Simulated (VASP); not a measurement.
# NdBi2S3 (Cmmm) in VASP: relaxation of cell and atoms with PBE

Aim: the relaxation of cell and atoms of NdBi2S3 with PBE.

Everything below comes from runs of VASP 6.6.1. Logs are shortened: lines on timing, memory, paths and dates and some standing lists are left out, and cuts for length are marked.

## 1. The cell of the first run

Symmetry: Cmmm, No. 65, orthorhombic system. Conventional cell: a = 6.218 Å, b = 10.400 Å, c = 4.862 Å, α = 90.00°, β = 90.00°, γ = 90.00°. Nd (site symmetry mmm) has 10 S at 3.52 to 3.95 Å and 8 Bi at 3.88 Å within 4.6 Å. Within 4.0 Å of Bi (site symmetry 2/m) lie 6 S at 3.03 Å and 2 Bi at 3.11 Å and 4 Nd at 3.88 Å. S (site symmetry m2m) has 5 S at 2.95 to 3.62 Å and 4 Bi at 3.03 Å and 3 Nd at 3.52 to 3.53 Å within 3.9 Å. Within 4.0 Å of S (site symmetry mmm) lie 4 S at 2.95 Å and 4 Bi at 3.03 Å and 4 Nd at 3.95 Å.

The cell was generated, and may not be a known phase.

## 2. Relaxation of cell and atoms, PBE

INCAR

```
  ALGO = Normal
  EDIFF = 1E-7
  EDIFFG = -0.08
  ENCUT = 500
  GGA = PE
  GGA_COMPAT = False
  IBRION = 2
  ISIF = 3
  ISMEAR = 0
  LASPH = True
  LCHARG = False
  LMAXMIX = 6
  LREAL = False
  LWAVE = False
  NELM = 200
  NELMIN = 4
  NSW = 36
  PREC = Accurate
  SIGMA = 0.2
```

KPOINTS

```
k-points
0
Gamma
  3 3 4
```

POSCAR

```
NdBi2S3
1.0
    3.1092232000     -5.1997802700      0.0000000000
    3.1092232000      5.1997802700      0.0000000000
    0.0000000000      0.0000000000      4.8616775100
Nd Bi S
1 2 3
Direct
    0.5000000000      0.5000000000      0.0000000000
    0.0000000000      0.5000000000      0.5000000000
    0.5000000000      0.0000000000      0.5000000000
    0.1610669000      0.8389331000      0.0000000000
    0.8389331000      0.1610669000      0.0000000000
    0.0000000000      0.0000000000      0.5000000000
```

Potentials or basis: VASP PAW PBE potentials, release 64 (Nd_3, Bi_d, S), 4f in core.

Launch:

```
$ cat potpaw_PBE.64/Nd_3/POTCAR potpaw_PBE.64/Bi_d/POTCAR potpaw_PBE.64/S/POTCAR > POTCAR
$ mpirun -np 1 vasp_std > vasp.out
```

OUTCAR:

```text
EDIFF = 1E-7
   EDIFFG = -0.08
   ENCUT = 500
   GGA = PE
   IBRION = 2
   ISIF = 3
   ISMEAR = 0
   LASPH = True
   LREAL = False
   NELM = 200
   NELMIN = 4
   NSW = 36
   PREC = Accurate

 ion  position               nearest neighbor table
   1  0.500  0.500  0.000-
   2  0.000  0.500  0.500-   6 3.03   6 3.03   4 3.03   4 3.03   5 3.03   5 3.03   3 3.11   3 3.11

   3  0.500  0.000  0.500-   6 3.03   6 3.03   4 3.03   4 3.03   5 3.03   5 3.03   2 3.11   2 3.11

   4  0.161  0.839  0.000-   2 3.03   3 3.03   2 3.03   3 3.03
   5  0.839  0.161  0.000-   2 3.03   3 3.03   2 3.03   3 3.03
   6  0.000  0.000  0.500-   2 3.03   3 3.03   2 3.03   3 3.03

  LATTYP: Found a base centered orthorhombic cell.
 ALAT       =     6.2184464000
 B/A-ratio  =     1.6723727875
 C/A-ratio  =     0.7818154563

  Lattice vectors:

 A1 = (   3.1092232000,  -5.1997802700,   0.0000000000)
 A2 = (   3.1092232000,   5.1997802700,   0.0000000000)
 A3 = (   0.0000000000,   0.0000000000,   4.8616775100)

Analysis of symmetry for initial positions (statically):
=====================================================================
 Subroutine PRICEL returns:
 Original cell was already a primitive cell.

 Routine SETGRP: Setting up the symmetry group for a
 base centered orthorhombic supercell.

 Subroutine GETGRP returns: Found  8 space group operations
 (whereof  8 operations were pure point group operations)
 out of a pool of  8 trial point group operations.

The static configuration has the point symmetry D_2h.

Analysis of symmetry for dynamics (positions and initial velocities):
=====================================================================
 Subroutine PRICEL returns:
 Original cell was already a primitive cell.

 Routine SETGRP: Setting up the symmetry group for a
 base centered orthorhombic supercell.

 Subroutine GETGRP returns: Found  8 space group operations
 (whereof  8 operations were pure point group operations)
 out of a pool of  8 trial point group operations.

The dynamic configuration has the point symmetry D_2h.

 Subroutine INISYM returns: Found  8 space group operations
 (whereof  8 operations are pure point group operations),
 and found     1 'primitive' translations

----------------------------------------------------------------------------------------

                                     Primitive cell

  volume of cell :     157.2002

  direct lattice vectors                    reciprocal lattice vectors
     3.109223200 -5.199780270  0.000000000     0.160811871 -0.096157909  0.000000000
     3.109223200  5.199780270  0.000000000     0.160811871  0.096157909  0.000000000
     0.000000000  0.000000000  4.861677510     0.000000000  0.000000000  0.205690319

  length of vectors
     6.058463812  6.058463812  4.861677510     0.187368091  0.187368091  0.205690319

  position of ions in fractional coordinates (direct lattice)
     0.500000000  0.500000000  0.000000000
     1.000000000  0.500000000  0.500000000
     0.500000000  1.000000000  0.500000000
     0.161066900  0.838933100  0.000000000
     0.838933100  0.161066900  0.000000000
     0.000000000  0.000000000  0.500000000

  ion indices of the primitive-cell ions
   primitive index   ion index
                 1           1
                 2           2
                 3           3
                 4           4
                 5           5
                 6           6

----------------------------------------------------------------------------------------

 KPOINTS: k-points

Automatic generation of k-mesh.
 Grid dimensions read from file:
 generate k-points for:    3    3    4

 Generating k-lattice:

  Cartesian coordinates                     Fractional coordinates (reciprocal lattice)
     0.053603957 -0.032052636  0.000000000     0.333333333  0.000000000  0.000000000
     0.053603957  0.032052636  0.000000000     0.000000000  0.333333333  0.000000000
     0.000000000  0.000000000  0.051422580     0.000000000  0.000000000  0.250000000

  Length of vectors
     0.062456030  0.062456030  0.051422580

  Shift w.r.t. Gamma in fractional coordinates (k-lattice)
     0.000000000  0.000000000  0.000000000

 Subroutine IBZKPT returns following result:
 ===========================================

 Found     12 irreducible k-points:

 Following reciprocal coordinates:
            Coordinates               Weight
  0.000000  0.000000  0.000000      1.000000
  0.333333  0.000000  0.000000      4.000000
  0.333333  0.333333  0.000000      2.000000
 -0.333333  0.333333  0.000000      2.000000
  0.000000  0.000000  0.250000      2.000000
  0.333333  0.000000  0.250000      8.000000
  0.333333  0.333333  0.250000      4.000000
 -0.333333  0.333333  0.250000      4.000000
  0.000000  0.000000  0.500000      1.000000
  0.333333  0.000000  0.500000      4.000000
  0.333333  0.333333  0.500000      2.000000
 -0.333333  0.333333  0.500000      2.000000
   k-points           NKPTS =     12   k-points in BZ     NKDIM =     12   number of bands    NBANDS=     35
   number of dos      NEDOS =    301   number of ions     NIONS =      6
   total plane-waves  NPLWV =  82944
   dimension x,y,z NGX =    48 NGY =   48 NGZ =   36
   dimension x,y,z NGXF=    96 NGYF=   96 NGZF=   72
   ions per type =               1   2   3
   NGX,Y,Z   is equivalent  to a cutoff of  13.17, 13.17, 12.31 a.u.
   NGXF,Y,Z  is equivalent  to a cutoff of  26.34, 26.34, 24.62 a.u.
 SYSTEM =  unknown system
   PREC   = accura    normal or accurate (medium, high low for compatibility)
   ISTART =      0    job   : 0-new  1-cont  2-samecut
   ICHARG =      2    charge: 1-file 2-atom 10-const
   ISPIN  =      1    spin polarized calculation?
   LNONCOLLINEAR =      F non collinear calculations
   LSORBIT =      F    spin-orbit coupling
   LASPH  =      T    aspherical Exc in radial PAW
   ENCUT  =  500.0 eV  36.75 Ry    6.06 a.u.  11.05 11.05  8.86*2*pi/ulx,y,z
   NELM   =    200;   NELMIN=  4; NELMDL= -5     # of ELM steps
   EDIFF  = 0.1E-06   stopping-criterion for ELM
   LREAL  =      F    real-space projection
   EDIFFG = -.8E-01   stopping-criterion for IOM
   NSW    =     36    number of steps for IOM
   IBRION =      2    ionic relax: 0-MD 1-quasi-New 2-CG
   NFREE  =      1    steps in history (QN), initial steepest desc. (CG)
   ISIF   =      3    stress and relaxation
   ISYM   =      2    0-nonsym 1-usesym 2-fastsym
   POTIM  = 0.5000    time-step for ionic-motion
   TEBEG  =    0.0;   TEEND  =   0.0 temperature during run
   PSTRESS=    0.0 pullay stress
   NELECT =      59.0000    total number of electrons
   NUPDOWN=      -1.0000    fix difference up-down
   EMIN   =  10.00;   EMAX   =-10.00  energy-range for DOS
   EFERMI =   0.00;   METHOD = LEGACY
   ISMEAR =     0;   SIGMA  =   0.20  broadening in eV -4-tet -1-fermi 0-gaus
   EFERMI_NEDOS =   21; number of points for ismear=-14 and -15
   IALGO  =     38    algorithm
   IMIX   =      4    mixing-type and parameters
     AMIX     =   0.40;   BMIX     =  1.00
     AMIX_MAG =   1.60;   BMIX_MAG =  1.00
  volume/ion in A,a.u.               =      26.20       176.81
  Fermi-wavevector in a.u.,A,eV,Ry     =   1.180886  2.231550 18.973199  1.394491
  Thomas-Fermi vector in A             =   2.317170
   LORBIT       =      0    0 simple, 1 ext, 2 COOP (PROOUT), +10 PAW based schemes
   GGA     = PE    functional components
   LHFCALC =     F    Hartree Fock is set to
   AEXX    =    0.0000 exact exchange contribution
   IVDW    =     0    specifies the selected vdW correction
   LEPSILON=     F    determine dielectric tensor
   LRPA    =     F    only Hartree local field effects (RPA)
 conjugate gradient relaxation of ions
 non-spin polarized calculation
 Gauss-broadening in eV      SIGMA  =   0.20
  energy-cutoff  :      500.00
  volume of cell :      157.20
 maximum number of plane-waves:      4005
 NGX is ok and might be reduce to    48

--------------------------------------- Ionic step        1  -------------------------------------------

 number of electron      59.0000005 magnetization

 Free energy of the ion-electron system (eV)
  ---------------------------------------------------
  ext. energy  EPLUGINS =         0.00000000
  ---------------------------------------------------
  free energy    TOTEN  =       -25.13494597 eV

  energy without entropy =      -25.04398946  energy(sigma->0) =      -25.08946772

------------------------ aborting loop because EDIFF is reached ----------------------------------------

  FORCE on cell =-STRESS in cart. coord.  units (eV):
  Direction    XX          YY          ZZ          XY          YZ          ZX
  --------------------------------------------------------------------------------------
  -------------------------------------------------------------------------------------
  Total       -2.1369080     -4.1901145      1.3756986      0.0000000      0.0000000      0.0000000
  in kB      -21.7792723    -42.7054637     14.0210601      0.0000000      0.0000000      0.0000000
  external PRESSURE =     -16.8212253 kB  Pullay stress =       0.0000000 kB
[... 101 lines left out ...]
  FREE ENERGIE OF THE ION-ELECTRON SYSTEM (eV)
  ---------------------------------------------------
  free  energy   TOTEN  =       -25.5088973065 eV

  energy  without entropy=      -25.4175520762  energy(sigma->0) =      -25.46322469

 E-fermi :   6.9191     XC(G=0): -10.2244

 val. band max:        6.8710161371   @ k =   0.3333   0.0000   0.5000
 cond. band min:       6.9369240117   @ k =   0.3333   0.0000   0.5000
 fundamental gap:      0.0659078746
 Fermi energy:         6.9190921811

 k-point     1 :       0.0000    0.0000    0.0000
  band No.  band energies     occupation
      1     -31.9967      2.00000
      2     -17.1367      2.00000
      3     -16.9735      2.00000
      4     -16.8747      2.00000
      5     -16.7733      2.00000
      6     -16.7634      2.00000
[... 445 lines left out ...]
     34       8.9791      0.00000
     35       9.2395      0.00000

[... ionic steps 4 to 22 ...]

--------------------------------------- Ionic step       23  -------------------------------------------

 number of electron      58.9999995 magnetization

------------------------ aborting loop because EDIFF is reached ----------------------------------------

  FORCE on cell =-STRESS in cart. coord.  units (eV):
  Direction    XX          YY          ZZ          XY          YZ          ZX
  --------------------------------------------------------------------------------------
  -------------------------------------------------------------------------------------
  Total       -0.1186713     -0.0679165      0.2320291      0.0000000      0.0000000      0.0000000
  in kB       -1.1933962     -0.6829899      2.3333576      0.0000000      0.0000000      0.0000000
  external PRESSURE =       0.1523238 kB  Pullay stress =       0.0000000 kB
[... 65 lines left out ...]
  energy  without entropy=      -26.2836276731  energy(sigma->0) =      -26.31571656

--------------------------------------- Ionic step       25  -------------------------------------------

 number of electron      59.0000005 magnetization

 Free energy of the ion-electron system (eV)
  ---------------------------------------------------
  ext. energy  EPLUGINS =         0.00000000
  ---------------------------------------------------
  free energy    TOTEN  =       -26.34847529 eV

  energy without entropy =      -26.28378715  energy(sigma->0) =      -26.31613122

 E-fermi :   5.8402     XC(G=0):  -9.7926

 val. band max:        5.7949597596   @ k =   0.3333   0.0000   0.0000
 cond. band min:       5.8678291410   @ k =   0.3333   0.3333   0.0000
 fundamental gap:      0.0728693814
 Fermi energy:         5.8402024921

 k-point     1 :       0.0000    0.0000    0.0000
  band No.  band energies     occupation
      1     -33.2176      2.00000
      2     -17.7349      2.00000
      3     -17.6541      2.00000
      4     -17.6458      2.00000
      5     -17.6116      2.00000
      6     -17.6083      2.00000
[... 478 lines left out ...]
  FREE ENERGIE OF THE ION-ELECTRON SYSTEM (eV)
  ---------------------------------------------------
  free  energy   TOTEN  =       -26.3484752903 eV

  energy  without entropy=      -26.2837871545  energy(sigma->0) =      -26.31613122

 reached required accuracy - stopping structural energy minimisation
```

It took 22 min on 1 thread of AMD EPYC 7R13 (Zen 3), shared host; peak memory 0.3 GiB.

Results:

* Free energy: -26.3485 eV
* Relaxed volume: 26.63 Å³/atom
* Relaxed cell: a = 5.567 Å, b = 5.567 Å, c = 5.395 Å, α = 90.00°, β = 90.00°, γ = 107.18°
* Space group after relaxing (to 0.1 Å): Cmmm (No. 65)
* Energy gained by relaxing: 202.3 meV/atom
* Ionic steps: 25
* Pressure after relaxing: 0.1 GPa
* Largest force after relaxing: 0.003 eV/Å
* Band gap on the k mesh: zero (an odd number of electrons rules out a gap without spin polarisation)

Forces on the atoms (eV/Å):
```
Nd   0.000  0.000  0.000
Bi   0.000  0.000  0.000
Bi   0.000  0.000  0.000
S    0.000  0.003  0.000
S    0.000 -0.003  0.000
S    0.000  0.000  0.000
```

The path:
```tsv
step	energy change (eV)	largest force (eV/Å)	pressure (GPa)	volume (Å³)
1	0.0000	0.8297	-1.68	157.20
2	-0.2282	0.8931	0.55	150.95
3	-0.3740	0.8090	5.58	141.21
4	-0.4479	0.7606	5.74	141.12
5	-0.6268	0.5265	6.65	140.71
6	-0.4145	0.9946	11.61	139.14
7	-0.6815	0.3278	7.42	140.38
8	-0.6810	0.0230	8.39	140.04
9	-0.9168	0.0704	5.50	145.94
10	-1.0721	0.1807	2.22	155.15
11	-1.0816	0.1845	1.50	157.73
12	-1.0822	0.1841	1.29	158.55
13	-1.1121	0.0459	0.57	159.20
14	-1.1299	0.1947	-0.53	160.28
15	-1.1300	0.1757	-0.45	160.19
16	-1.1403	0.1849	-0.34	159.65
17	-1.1672	0.2079	0.03	157.97
18	-1.1702	0.2243	1.07	154.44
19	-1.1801	0.2208	0.51	156.16
20	-1.1960	0.1935	0.40	156.91
21	-1.2072	0.1239	0.30	158.41
22	-1.2075	0.1358	0.30	158.20
23	-1.2118	0.1131	0.02	159.32
24	-1.2129	0.0935	-0.22	160.27
25	-1.2135	0.0033	0.13	159.75
```

Final structure:
```
Nd Bi S
1.0
     3.30436   -4.48045    0.00000
     3.30436    4.48045    0.00000
     0.00000    0.00000    5.39527
Nd Bi S
1 2 3
Direct
  0.50000 0.50000 0.00000
  0.00000 0.50000 0.50000
  0.50000 0.00000 0.50000
  0.19650 0.80350 0.00000
  0.80350 0.19650 0.00000
  0.00000 0.00000 0.50000
```

Caveat: the k points lie up to 0.39 Å⁻¹ apart in the final cell, too coarse for converged energies and pressures of a metal; spin-orbit coupling is left out, which moves the levels of the heavy elements; the 4f electrons are frozen in the core, so they carry no moment and show no levels; an odd number of electrons without spin polarisation forces a metal; a magnetic or distorted state may lie lower; the run has no spin polarisation. With open d or f shells a metallic result of PBE can be an artefact of self-interaction; +U or a hybrid may open a gap.

The gap in the log of VASP goes by the Fermi energy; the results here count the filled bands.